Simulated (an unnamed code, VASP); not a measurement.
**Two plane-wave programs on Ga**

The input INCAR:

```
PREC = Accurate
ENCUT = 600
EDIFF = 1E-7
ISMEAR = 0
SIGMA = 0.1
LREAL = F
LASPH = T
NELM = 100
ALGO = Fast
ISIF = 3
LWAVE = F
LCHARG = F
GGA = PE
IBRION = 2
NSW = 90
EDIFFG = -0.04
```

The input KPOINTS:

```
regular mesh
0
Gamma
  8 6 2
```

POSCAR

```
Ga
1.0
    2.8313829514      0.0000000000      0.0000000000
   -1.3744442074      2.5579749626      0.0000000000
   -0.2990398875     -1.1034468251     10.5699378340
Ga
4
Direct
    0.1077215300      0.7274698335      0.1258555267
    0.5969392581      0.7173458821      0.6263379592
    0.4030607419      0.2826541179      0.3736620408
    0.8922784700      0.2725301665      0.8741444733
```

Input for the unnamed code:

```yaml
crystal:
  lattice:
    - [2.8313829514, 0.0, 0.0]
    - [-1.3744442074, 2.5579749626, 0.0]
    - [-0.2990398875, -1.1034468251, 10.569937834]
  atoms:
    - { symbol: Ga, position: [0.10772153, 0.7274698335, 0.1258555267] }
    - { symbol: Ga, position: [0.5969392581, 0.7173458821, 0.6263379592] }
    - { symbol: Ga, position: [0.4030607419, 0.2826541179, 0.3736620408] }
    - { symbol: Ga, position: [0.89227847, 0.2725301665, 0.8741444733] }
basis:
  ecutwfc: 420
kpoints:
  mp_grid: { grid: [8, 6, 2] }
hamiltonian:
  xc: pbe
scf:
  occupations: { method: gaussian, width: 0.1 }
  lower_state_search: "off"
output:
  forces: true
  stress: true
  eigenvalues: true
relax:
  adjacent_minimum: "off"
  f_tol: 0.04
  max_steps: 70
  cell: { stress_tol: 0.4 }
```

Change from the starting cell: the structure that the rattled cell fell into.

Alike in both runs: task relaxation of cell and atoms; functional PBE; k mesh 8 × 6 × 2; occupations gaussian, width 0.1 eV; no spin polarisation.

|  | VASP | unnamed code |
| --- | --- | --- |
| version | VASP 6.6.1 | unnamed code |
| potentials or method | VASP PAW PBE potentials, release 64 (Ga_d) | scalar-relativistic, plane waves, PAW |
| plane-wave cutoff (eV) | 600 | 420 |
| valence electrons in the cell | 52 | 52 |

The unnamed code gave:

* gap on the k mesh at the Fermi level, each at its own relaxed structure (eV): none
* relaxed volume (Å³/atom): 18.99
* relaxed length of the cell vector where the two differ most in proportion (Å): 2.905

Question: Estimate VASP's values.

Answer: gap on the k mesh at the Fermi level, each at its own relaxed structure (eV): none; relaxed volume (Å³/atom): 19.00; relaxed length of the cell vector where the two differ most in proportion (Å): 2.902.

A gap of «none» marks a metal or a gap that the smearing closes.

The k mesh is coarse, so the values compare programs but aren't converged.

How long it took:

|  | unnamed code | VASP |
| --- | --- | --- |
| wall time | 40 s | not given |
| run on | 1 thread | 1 core |
| processor | Arm Neoverse V2 | Intel Xeon Platinum 8488C (Sapphire Rapids) |
| launch command | `dft run input.yaml --threads 1 --pin off --max-ram 2560MiB --backend cpu --events-out ev --progress --plain --runs-dir out` | `mpirun -np 1 vasp_std > vasp.out` |

Each time is that of a single run on a shared host, so it is rough. The unnamed code's time covers its whole relaxation, of 7 steps. The unnamed code was a development build.
